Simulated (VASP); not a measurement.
Set up this calculation in VASP 6.6.1, as the native input.

```yaml
Task: relaxation of cell and atoms
Functional: LDA
Potentials_or_basis: VASP PAW LDA potentials, release 64 (Sc_sv, Pd)
Cutoff: 500 eV
k_mesh: 6 × 6 × 6
Occupations: gaussian, width 0.05 eV
Spin: no spin polarisation
Target_pressure: 30 GPa
Dipole_correction: no
Further_INCAR_settings: ALGO = Normal; EDIFF = 1e-07; IBRION = 2; EDIFFG = -0.03; NSW = 50; ISIF = 3
```

The structure of ScPd3 lies in POSCAR:

```
ScPd3
1.0
    3.9800000000      0.0000000000      0.0000000000
    0.0000000000      3.9800000000      0.0000000000
    0.0000000000      0.0000000000      3.9800000000
Sc Pd
1 3
Direct
    0.0000000000      0.0000000000      0.0000000000
    0.0000000000      0.5000000000      0.5000000000
    0.5000000000      0.0000000000      0.5000000000
    0.5000000000      0.5000000000      0.0000000000
```

The input as run:

INCAR

```
SYSTEM = ScPd3
ALGO     = Normal         ! electronic algorithm
EDIFF    = 1E-7           ! SCF threshold, eV
EDIFFG   = -0.03          ! ionic threshold
ENCUT    = 500            ! plane-wave cutoff, eV
GGA      = CA             ! functional
GGA_COMPAT= .False.      
IBRION   = 2              ! ionic algorithm
ISIF     = 3              ! what is computed and relaxed
ISMEAR   = 0              ! smearing method
LASPH    = .True.         ! aspherical terms in the spheres
LCHARG   = .False.        ! write CHGCAR
LREAL    = .False.        ! projectors in reciprocal space
LWAVE    = .False.        ! write WAVECAR
NELM     = 120            ! most SCF steps
NELMIN   = 4            
NSW      = 50             ! ionic steps
PREC     = Accurate       ! precision mode
PSTRESS  = 300.0        
SIGMA    = 0.05           ! smearing width, eV
```

KPOINTS

```
k-points
0
Gamma
  6 6 6
  0 0 0
```

Potentials or basis: VASP PAW LDA potentials, release 64 (Sc_sv, Pd).

The run is started by

```bash
$ cat potpaw_LDA.64/Sc_sv/POTCAR potpaw_LDA.64/Pd/POTCAR > POTCAR
$ mpirun -np 1 vasp_std > vasp.out
```

It gave:

```json
{"Relaxed volume": "13.21 Å³/atom", "Relaxed cell": "a = 3.752 Å, b = 3.752 Å, c = 3.752 Å, α = 90.00°, β = 90.00°, γ = 90.00°", "Space group after relaxing (to 0.1 Å)": "Pm-3m (No. 221)", "Energy change on relaxing (the run minimises the enthalpy)": "+116.8 meV/atom", "Ionic steps": "5", "Pressure after relaxing": "30.1 GPa", "Band gap on the k mesh": "zero (an odd number of electrons rules out a gap without spin polarisation)"}
```

Caveat: the cell is relaxed towards a set pressure, so the run minimises the enthalpy, not the energy; the volume moved by over 15 % at a fixed basis, so the end points are rough.

It took 110 s on 1 thread of Intel Xeon 8481C, with other jobs on the host, peak memory 0.17 GiB.
